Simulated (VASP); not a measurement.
Write the native input for VASP 6.6.1 that does the following.

```yaml
Task: relaxation of the atoms
Functional: PBE
Dispersion: D3(BJ)
Potentials_or_basis: VASP PAW PBE potentials, release 64 (B, N)
Cutoff: 520 eV
k_mesh: 10 × 10 × 1
Occupations: gaussian, width 0.02 eV
Spin: no spin polarisation
Dipole_correction: yes
Further_INCAR_settings: ALGO = Normal; EDIFF = 1e-07; IBRION = 2; EDIFFG = -0.01; NSW = 70
Atoms_held_along_some_axes_from_0: atom 0 along a and b; atom 1 along a and b
```

The structure of BN lies in POSCAR:

```
BN
1.0
    2.5087542034      0.0014369843      0.0000000000
    1.2531178291      2.1733719020      0.0000000000
    0.0000000000      0.0000000000     32.6000000000
B N
2 2
Selective dynamics
Direct
    0.4999824924      0.4999824924      0.4493865031  F F T
    0.9999824924      0.4999824924      0.5506134969  F F T
    0.8333175176      0.8333175176      0.4493865031  T T T
    0.3333175176      0.8333175176      0.5506134969  T T T
```

The input as run:

INCAR

```
SYSTEM = BN
ALGO = Normal
DIPOL = 0.5 0.5 0.500
EDIFF = 1E-7
EDIFFG = -0.01
ENCUT = 520
GGA = PE
IBRION = 2
IDIPOL = 3
ISIF = 2
ISMEAR = 0
IVDW = 12
LASPH = .TRUE.
LCHARG = .FALSE.
LDIPOL = .TRUE.
LREAL = .FALSE.
LWAVE = .FALSE.
NELM = 100
NSW = 70
PREC = Accurate
SIGMA = 0.02
```

KPOINTS

```
k-points
0
G
  10 10 1
  0 0 0
```

Potentials or basis: VASP PAW PBE potentials, release 64 (B, N).

The run is started by

```sh
$ cat potpaw_PBE.64/B/POTCAR potpaw_PBE.64/N/POTCAR > POTCAR
$ mpirun -np 1 vasp_std > vasp.out
```

It gave:

```yaml
Energy_gained_by_relaxing: 0.3 meV/atom
Ionic_steps: 15
Band_gap_on_the_k_mesh: 4.30 eV (least direct gap 4.60 eV)
Dispersion_energy_per_atom: -0.105 eV
```

Run time: 20 min on 1 thread of Oxide Virtual Turin-like Processor, with other jobs on the host, peak memory 0.31 GiB.
